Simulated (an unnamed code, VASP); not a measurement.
PdPtC6N6: VASP beside the unnamed code

Contents of INCAR:

```
SYSTEM = PdPtC6N6
PREC = Accurate
ENCUT = 700
EDIFF = 1E-6
ISMEAR = 0
SIGMA = 0.1
LREAL = .FALSE.
LASPH = .TRUE.
NELM = 120
ALGO = Normal
ISIF = 2
LWAVE = .FALSE.
LCHARG = .FALSE.
GGA = PE
NBANDS = 58
GGA_COMPAT = .FALSE.
```

The input KPOINTS:

```
regular mesh
0
G
  4 4 4
  0 0 0
```

Contents of POSCAR:

```
PdPtC6N6
1.0
    0.0000000000      5.1155000000      5.1155000000
    5.1155000000      0.0000000000      5.1155000000
    5.1155000000      5.1155000000      0.0000000000
Pd Pt C N
1 1 6 6
Direct
    0.0000000000      0.0000000000      0.0000000000
    0.5000000000      0.5000000000      0.5000000000
    0.8105757000      0.1894243000      0.1894243000
    0.1894243000      0.8105757000      0.1894243000
    0.1894243000      0.1894243000      0.8105757000
    0.1894243000      0.8105757000      0.8105757000
    0.8105757000      0.1894243000      0.8105757000
    0.8105757000      0.8105757000      0.1894243000
    0.6962173800      0.3037826200      0.3037826200
    0.3037826200      0.6962173800      0.3037826200
    0.3037826200      0.3037826200      0.6962173800
    0.3037826200      0.6962173800      0.6962173800
    0.6962173800      0.3037826200      0.6962173800
    0.6962173800      0.6962173800      0.3037826200
```

Input for the unnamed code:

```yaml
crystal:
  lattice:
    - [0.0, 5.1155, 5.1155]
    - [5.1155, 0.0, 5.1155]
    - [5.1155, 5.1155, 0.0]
  atoms:
    - { symbol: Pd, position: [0.0, 0.0, 0.0] }
    - { symbol: Pt, position: [0.5, 0.5, 0.5] }
    - { symbol: C, position: [0.8105757, 0.1894243, 0.1894243] }
    - { symbol: C, position: [0.1894243, 0.8105757, 0.1894243] }
    - { symbol: C, position: [0.1894243, 0.1894243, 0.8105757] }
    - { symbol: C, position: [0.1894243, 0.8105757, 0.8105757] }
    - { symbol: C, position: [0.8105757, 0.1894243, 0.8105757] }
    - { symbol: C, position: [0.8105757, 0.8105757, 0.1894243] }
    - { symbol: "N", position: [0.69621738, 0.30378262, 0.30378262] }
    - { symbol: "N", position: [0.30378262, 0.69621738, 0.30378262] }
    - { symbol: "N", position: [0.30378262, 0.30378262, 0.69621738] }
    - { symbol: "N", position: [0.30378262, 0.69621738, 0.69621738] }
    - { symbol: "N", position: [0.69621738, 0.30378262, 0.69621738] }
    - { symbol: "N", position: [0.69621738, 0.69621738, 0.30378262] }
basis:
  ecutwfc: 420
kpoints:
  mp_grid: { grid: [4, 4, 4] }
hamiltonian:
  xc: pbe
scf:
  occupations: { method: gaussian, width: 0.1 }
  lower_state_search: "off"
output:
  forces: true
  stress: true
  eigenvalues: true
```

Alike in both runs: task single point; functional PBE; k mesh 4 × 4 × 4; occupations gaussian, width 0.1 eV; no spin polarisation.

```csv
,VASP,unnamed code
version,VASP 6.6.1,unnamed code
potentials or method,"VASP PAW PBE potentials, release 64 (Pd_sv_GW, Pt_sv_GW, C, N)","scalar-relativistic, plane waves, PAW"
plane-wave cutoff (eV),700,420
valence electrons in the cell,90,90
```

The unnamed code gave:

```
gap on the k mesh at the Fermi level (eV) : none
pressure (GPa)                            : 10.1
rms of the force components (eV/Å)        : 1.265
```

Question: What did VASP give for the same quantities?

Answer: gap on the k mesh at the Fermi level (eV): none; pressure (GPa): 10.3; rms of the force components (eV/Å): 1.085.

Atom by atom the forces differ by 0.187 eV/Å (rms over components). A gap of «none» marks a metal or a gap that the smearing closes.

Spin-orbit coupling is off throughout. Noted on VASP's run: the standard files for N, O and F lose accuracy on very short bonds.

Time and hardware:

|  | VASP | unnamed code |
| --- | --- | --- |
| wall time | not given | 2.6 s |
| run on | 1 core | 1 thread |
| processor | Intel Xeon 6975P-C (Granite Rapids) | AMD EPYC 9R45 (Zen 5) |
| launch command | `mpirun -np 1 vasp_std > vasp.out` | `dft run input.yaml --threads 1 --pin off --max-ram 2560MiB --backend cpu --events-out ev --progress --plain --runs-dir out` |

Each time is that of a single run on a shared host, so it is rough. A run may also have computed things that aren't shown. The unnamed code was a development build. These times show the scale of the cost.
